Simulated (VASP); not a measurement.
# CuPd (Pm-3m) in VASP: notebook

The runs below take CuPd through relaxation of cell and atoms, single point, with LDA.

Program: VASP 6.6.1. These are calculated values, not measurements. Logs are shortened: lines on timing, memory, paths and dates and some standing lists are left out, and cuts for length are marked.

## 1. The cell of the first run

Symmetry: Pm-3m, No. 221, cubic system. Conventional cell: a = 2.896 Å, b = 2.896 Å, c = 2.896 Å, α = 90.00°, β = 90.00°, γ = 90.00°. Cu (site symmetry m-3m) has 8 Pd at 2.51 Å and 6 Cu at 2.90 Å within 3.3 Å. Pd (site symmetry m-3m) has 8 Cu at 2.51 Å and 6 Pd at 2.90 Å within 3.3 Å.

## 2. Relaxation of cell and atoms, LDA, target pressure 25 GPa, at which the enthalpy is minimised

Input file INCAR:

```
PREC = Accurate
ENCUT = 600
EDIFF = 1E-7
ISMEAR = -1
SIGMA = 0.15
LREAL = False
LASPH = True
NELM = 120
ALGO = Normal
ISIF = 3
LWAVE = False
LCHARG = False
IBRION = 2
NSW = 80
EDIFFG = -0.001
PSTRESS = 250.0
GGA_COMPAT = False
NELMIN = 4
```

Input file KPOINTS:

```
Automatic mesh
0
Gamma
  14 14 14
```

Input file POSCAR:

```
CuPd
1.0
    2.8961288028      0.0000000000      0.0000000000
    0.0000000000      2.8961288028      0.0000000000
    0.0000000000      0.0000000000      2.8961288028
Cu Pd
1 1
Direct
    0.0000000000      0.0000000000      0.0000000000
    0.5000000000      0.5000000000      0.5000000000
```

Potentials or basis: VASP PAW LDA potentials, release 64 (Cu, Pd).

Run with:

```console
cat potpaw_LDA.64/Cu/POTCAR potpaw_LDA.64/Pd/POTCAR > POTCAR
mpirun -np 1 vasp_std > vasp.out
```

OUTCAR:

```text
PREC = Accurate
   ENCUT = 600
   EDIFF = 1E-7
   ISMEAR = -1
   LREAL = False
   LASPH = True
   NELM = 120
   ISIF = 3
   IBRION = 2
   NSW = 80
   EDIFFG = -0.001
   PSTRESS = 250.0
   NELMIN = 4

 ion  position               nearest neighbor table
   1  0.000  0.000  0.000-   2 2.51   2 2.51   2 2.51   2 2.51   2 2.51   2 2.51   2 2.51   2 2.51

   2  0.500  0.500  0.500-   1 2.51   1 2.51   1 2.51   1 2.51   1 2.51   1 2.51   1 2.51   1 2.51

  LATTYP: Found a simple cubic cell.
 ALAT       =     2.8961288028

  Lattice vectors:

 A1 = (   2.8961288028,   0.0000000000,   0.0000000000)
 A2 = (   0.0000000000,   2.8961288028,   0.0000000000)
 A3 = (   0.0000000000,   0.0000000000,   2.8961288028)

Analysis of symmetry for initial positions (statically):
=====================================================================
 Subroutine PRICEL returns:
 Original cell was already a primitive cell.

 Routine SETGRP: Setting up the symmetry group for a
 simple cubic supercell.

 Subroutine GETGRP returns: Found 48 space group operations
 (whereof 48 operations were pure point group operations)
 out of a pool of 48 trial point group operations.

The static configuration has the point symmetry O_h .

Analysis of symmetry for dynamics (positions and initial velocities):
=====================================================================
 Subroutine PRICEL returns:
 Original cell was already a primitive cell.

 Routine SETGRP: Setting up the symmetry group for a
 simple cubic supercell.

 Subroutine GETGRP returns: Found 48 space group operations
 (whereof 48 operations were pure point group operations)
 out of a pool of 48 trial point group operations.

The dynamic configuration has the point symmetry O_h .

 Subroutine INISYM returns: Found 48 space group operations
 (whereof 48 operations are pure point group operations),
 and found     1 'primitive' translations

----------------------------------------------------------------------------------------

                                     Primitive cell

  volume of cell :      24.2915

  direct lattice vectors                    reciprocal lattice vectors
     2.896128803  0.000000000  0.000000000     0.345288510  0.000000000  0.000000000
     0.000000000  2.896128803  0.000000000     0.000000000  0.345288510  0.000000000
     0.000000000  0.000000000  2.896128803     0.000000000  0.000000000  0.345288510

  length of vectors
     2.896128803  2.896128803  2.896128803     0.345288510  0.345288510  0.345288510

  position of ions in fractional coordinates (direct lattice)
     0.000000000  0.000000000  0.000000000
     0.500000000  0.500000000  0.500000000

  ion indices of the primitive-cell ions
   primitive index   ion index
                 1           1
                 2           2

----------------------------------------------------------------------------------------

 KPOINTS: Automatic mesh

Automatic generation of k-mesh.
 Grid dimensions read from file:
 generate k-points for:   14   14   14

 Generating k-lattice:

  Cartesian coordinates                     Fractional coordinates (reciprocal lattice)
     0.024663465  0.000000000  0.000000000     0.071428571  0.000000000  0.000000000
     0.000000000  0.024663465  0.000000000     0.000000000  0.071428571  0.000000000
     0.000000000  0.000000000  0.024663465     0.000000000  0.000000000  0.071428571

  Length of vectors
     0.024663465  0.024663465  0.024663465

  Shift w.r.t. Gamma in fractional coordinates (k-lattice)
     0.000000000  0.000000000  0.000000000

 Subroutine IBZKPT returns following result:
 ===========================================

 Found    120 irreducible k-points:

 Following reciprocal coordinates:
            Coordinates               Weight
  0.000000  0.000000  0.000000      1.000000
  0.071429  0.000000  0.000000      6.000000
  0.142857  0.000000  0.000000      6.000000
  0.214286  0.000000  0.000000      6.000000
  0.285714  0.000000  0.000000      6.000000
  0.357143  0.000000  0.000000      6.000000
[... 16 lines left out ...]
  0.285714  0.214286  0.000000     24.000000
  0.357143  0.214286  0.000000     24.000000
 [... further k-points ...]
   k-points           NKPTS =    120   k-points in BZ     NKDIM =    120   number of bands    NBANDS=     14
   number of dos      NEDOS =    301   number of ions     NIONS =      2
   total plane-waves  NPLWV =  13824
   dimension x,y,z NGX =    24 NGY =   24 NGZ =   24
   dimension x,y,z NGXF=    48 NGYF=   48 NGZF=   48
   ions per type =               1   1
   NGX,Y,Z   is equivalent  to a cutoff of  13.78, 13.78, 13.78 a.u.
   NGXF,Y,Z  is equivalent  to a cutoff of  27.55, 27.55, 27.55 a.u.
 SYSTEM =  unknown system
   PREC   = accura    normal or accurate (medium, high low for compatibility)
   ISTART =      0    job   : 0-new  1-cont  2-samecut
   ICHARG =      2    charge: 1-file 2-atom 10-const
   ISPIN  =      1    spin polarized calculation?
   LNONCOLLINEAR =      F non collinear calculations
   LSORBIT =      F    spin-orbit coupling
   LASPH  =      T    aspherical Exc in radial PAW
   ENCUT  =  600.0 eV  44.10 Ry    6.64 a.u.   5.78  5.78  5.78*2*pi/ulx,y,z
   NELM   =    120;   NELMIN=  4; NELMDL= -5     # of ELM steps
   EDIFF  = 0.1E-06   stopping-criterion for ELM
   LREAL  =      F    real-space projection
   EDIFFG = -.1E-02   stopping-criterion for IOM
   NSW    =     80    number of steps for IOM
   IBRION =      2    ionic relax: 0-MD 1-quasi-New 2-CG
   NFREE  =      1    steps in history (QN), initial steepest desc. (CG)
   ISIF   =      3    stress and relaxation
   ISYM   =      2    0-nonsym 1-usesym 2-fastsym
   POTIM  = 0.5000    time-step for ionic-motion
   TEBEG  =    0.0;   TEEND  =   0.0 temperature during run
   PSTRESS=  250.0 pullay stress
   NELECT =      21.0000    total number of electrons
   NUPDOWN=      -1.0000    fix difference up-down
   EMIN   =  10.00;   EMAX   =-10.00  energy-range for DOS
   EFERMI =   0.00;   METHOD = LEGACY
   ISMEAR =    -1;   SIGMA  =   0.15  broadening in eV -4-tet -1-fermi 0-gaus
   EFERMI_NEDOS =   21; number of points for ismear=-14 and -15
   IALGO  =     38    algorithm
   IMIX   =      4    mixing-type and parameters
     AMIX     =   0.40;   BMIX     =  1.00
     AMIX_MAG =   1.60;   BMIX_MAG =  1.00
  volume/ion in A,a.u.               =      12.15        81.96
  Fermi-wavevector in a.u.,A,eV,Ry     =   1.559541  2.947105 33.091645  2.432167
  Thomas-Fermi vector in A             =   2.662884
   LORBIT       =      0    0 simple, 1 ext, 2 COOP (PROOUT), +10 PAW based schemes
   GGA     = CA    functional components
   LHFCALC =     F    Hartree Fock is set to
   AEXX    =    0.0000 exact exchange contribution
   IVDW    =     0    specifies the selected vdW correction
   LEPSILON=     F    determine dielectric tensor
   LRPA    =     F    only Hartree local field effects (RPA)
 conjugate gradient relaxation of ions
 non-spin polarized calculation
  energy-cutoff  :      600.00
  volume of cell :       24.29
 maximum number of plane-waves:       840
 NGX is ok and might be reduce to    24

--------------------------------------- Ionic step        1  -------------------------------------------

 number of electron      20.9999993 magnetization

 Free energy of the ion-electron system (eV)
  ---------------------------------------------------
  ext. energy  EPLUGINS =         0.00000000
  ---------------------------------------------------
  free energy    TOTEN  =       -11.45008716 eV

  energy without entropy =      -11.35326103  energy(sigma->0) =      -11.40167410

 E-fermi :   9.6888     XC(G=0): -13.8655

 val. band max:        9.6313344002   @ k =   0.3571   0.2143   0.2143
 cond. band min:       9.7587373317   @ k =   0.5000   0.2857   0.0000
 fundamental gap:      0.1274029315
 Fermi energy:         9.6888119083

 k-point     1 :       0.0000    0.0000    0.0000
  band No.  band energies     occupation
      1       1.0786      2.00000
      2       4.3522      2.00000
      3       4.3522      2.00000
      4       6.7623      2.00000
      5       6.7623      2.00000
      6       6.7623      2.00000
      7       8.2997      1.99981
      8       8.2997      1.99981
      9       9.4392      1.68158
     10       9.4392      1.68158
     11       9.4392      1.68158
     12      18.8565      0.00000
     13      18.8565      0.00000
     14      18.8565      0.00000
[... 375 lines left out ...]
 k-point    24 :       0.3571    0.2143    0.0000
  band No.  band energies     occupation
      1       3.8030      2.00000
      2       4.9928      2.00000
      3       5.9880      2.00000
      4       6.1807      2.00000
      5       6.8397      2.00000
      6       6.8410      2.00000
      7       7.7235      2.00000
      8       7.9089      1.99999
      9       8.3198      1.99978
     10       8.6494      1.99804
     11       9.3584      1.80095
     12      12.9384      0.00000
     13      18.8668      0.00000
     14      23.6702      0.00000

 [... further k-points ...]

------------------------ aborting loop because EDIFF is reached ----------------------------------------

  FORCE on cell =-STRESS in cart. coord.  units (eV):
  Direction    XX          YY          ZZ          XY          YZ          ZX
  --------------------------------------------------------------------------------------
  -------------------------------------------------------------------------------------
  Total        1.3319752      1.3319752      1.3319752     -0.0000000      0.0000000     -0.0000000
  in kB       87.8522929     87.8522929     87.8522929     -0.0000000      0.0000000     -0.0000000
  external PRESSURE =    -162.1477071 kB  Pullay stress =     250.0000000 kB
[... 213 lines left out ...]
  enthalpy is  TOTEN    =        -7.7325664503 eV   P V=        3.5834790265

--------------------------------------- Ionic step        7  -------------------------------------------

 number of electron      20.9999986 magnetization

 Free energy of the ion-electron system (eV)
  ---------------------------------------------------
  ext. energy  EPLUGINS =         0.00000000
  ---------------------------------------------------
  free energy    TOTEN  =       -11.31196013 eV

  energy without entropy =      -11.21829801  energy(sigma->0) =      -11.26512907

 E-fermi :  10.6526     XC(G=0): -14.2222

 val. band max:       10.6023105271   @ k =   0.5000   0.5000   0.0000
 cond. band min:      10.6934898039   @ k =   0.5000   0.2857   0.0000
 fundamental gap:      0.0911792768
 Fermi energy:        10.6526088204

 k-point     1 :       0.0000    0.0000    0.0000
  band No.  band energies     occupation
      1       1.5813      2.00000
      2       4.8396      2.00000
      3       4.8396      2.00000
      4       7.4906      2.00000
      5       7.4906      2.00000
      6       7.4906      2.00000
      7       9.1633      1.99990
      8       9.1633      1.99990
      9      10.4166      1.65647
     10      10.4166      1.65647
     11      10.4166      1.65647
     12      20.0710      0.00000
     13      20.0710      0.00000
     14      20.0710      0.00000
[... 375 lines left out ...]
 k-point    24 :       0.3571    0.2143    0.0000
  band No.  band energies     occupation
      1       4.3866      2.00000
      2       5.5569      2.00000
      3       6.6272      2.00000
      4       6.8500      2.00000
      5       7.5664      2.00000
      6       7.5668      2.00000
      7       8.5311      2.00000
      8       8.7352      1.99999
      9       9.1866      1.99989
     10       9.5474      1.99874
     11      10.3270      1.79521
     12      14.0555      0.00000
     13      20.2777      0.00000
     14      25.0982      0.00000

 [... further k-points ...]

------------------------ aborting loop because EDIFF is reached ----------------------------------------

  FORCE on cell =-STRESS in cart. coord.  units (eV):
  Direction    XX          YY          ZZ          XY          YZ          ZX
  --------------------------------------------------------------------------------------
  -------------------------------------------------------------------------------------
  Total        3.5787019      3.5787019      3.5787019     -0.0000000      0.0000000     -0.0000000
  in kB      249.9537849    249.9537849    249.9537849     -0.0000000      0.0000000     -0.0000000
  external PRESSURE =      -0.0462151 kB  Pullay stress =     250.0000000 kB
[... 17 lines left out ...]
  FREE ENERGIE OF THE ION-ELECTRON SYSTEM (eV)
  ---------------------------------------------------
  free  energy   TOTEN  =       -11.3119601286 eV

  energy  without entropy=      -11.2182980145  energy(sigma->0) =      -11.26512907

  enthalpy is  TOTEN    =        -7.7325965346 eV   P V=        3.5793635940

 reached required accuracy - stopping structural energy minimisation
```

It took 99 s on 1 thread of Intel Xeon 8481C, shared host; peak memory 0.19 GiB.

Results:

| Item | Value |
| --- | --- |
| Free energy | -11.3120 eV |
| Relaxed volume | 11.47 Å³/atom |
| Relaxed cell | a = 2.841 Å, b = 2.841 Å, c = 2.841 Å, α = 90.00°, β = 90.00°, γ = 90.00° |
| Space group after relaxing (to 0.1 Å) | Pm-3m (No. 221) |
| Energy change on relaxing (the run minimises the enthalpy) | +69.1 meV/atom |
| Ionic steps | 7 |
| Pressure after relaxing | 25.0 GPa |
| Band gap on the k mesh | zero (an odd number of electrons rules out a gap without spin polarisation) |

Step by step:
```csv
step,energy change (eV),largest force (eV/Å),pressure (GPa),volume (Å³)
1,0.0000,0.0000,8.79,24.29
2,0.9784,0.0000,80.26,20.22
3,0.1292,0.0000,24.21,23.00
4,0.1363,0.0000,24.82,22.95
5,0.1404,0.0000,25.20,22.92
6,0.1340,0.0000,24.64,22.97
7,0.1381,0.0000,25.00,22.94
```

Final structure:
```
CELL_PARAMETERS angstrom
2.84135 0.00000 0.00000
0.00000 2.84135 0.00000
0.00000 0.00000 2.84135
ATOMIC_POSITIONS crystal
Cu 0.00000 0.00000 0.00000
Pd 0.50000 0.50000 0.50000
```

Caveat: the cell is relaxed towards a set pressure, so the run minimises the enthalpy, not the energy.

## 3. Single point, LDA

This run uses another cell than the first one, of 11.44 Å³/atom.

Input file INCAR:

```
PREC = Accurate ; ENCUT = 600
EDIFF = 1E-6 ; ISMEAR = -1
SIGMA = 0.15 ; LREAL = False
LASPH = True ; NELM = 120
ALGO = Normal ; ISIF = 2
LWAVE = False ; LCHARG = False
NBANDS = 18 ; GGA_COMPAT = False
```

KPOINTS is that of step 2.

Input file POSCAR:

```
CuPd
1.0
    2.8391293436      0.0000000000      0.0000000000
    0.0000000000      2.8391293436      0.0000000000
    0.0000000000      0.0000000000      2.8391293436
Cu Pd
1 1
Direct
    0.0000000000      0.0000000000      0.0000000000
    0.5000000000      0.5000000000      0.5000000000
```

Potentials or basis: VASP PAW LDA potentials, release 64 (Cu, Pd).

Run with:

```console
cat potpaw_LDA.64/Cu/POTCAR potpaw_LDA.64/Pd/POTCAR > POTCAR
mpirun -np 1 vasp_std > vasp.out
```

Run time: 26 s. Hardware: 1 thread of Intel Xeon 8481C, shared host; peak memory 0.18 GiB.

The run converged. Its results:

- Free energy: -11.3026 eV
- Pressure: 25.8 GPa
- Band gap on the k mesh: zero (an odd number of electrons rules out a gap without spin polarisation)

Levels at points of the mesh, in eV from the Fermi level:
```
           k point  band 8  band 9  band 10  band 11  band 12  band 13  band 14  band 15
(0.00, 0.00, 0.00)   -1.49   -0.24    -0.24    -0.24     9.43     9.43     9.43    17.54
(0.50, 0.00, 0.00)   -2.60   -2.14    -1.36    -0.86     1.25    15.27    17.31    17.31
(0.50, 0.50, 0.00)   -0.37   -0.05    -0.05     0.44     0.44     7.95     7.97    16.59
(0.50, 0.50, 0.50)   -1.65   -0.30    -0.30     7.05     8.55     8.55     8.55    10.36
```

Caveat: the cell stands under pressure.

The gap in the log of VASP goes by the Fermi energy; the results here count the filled bands.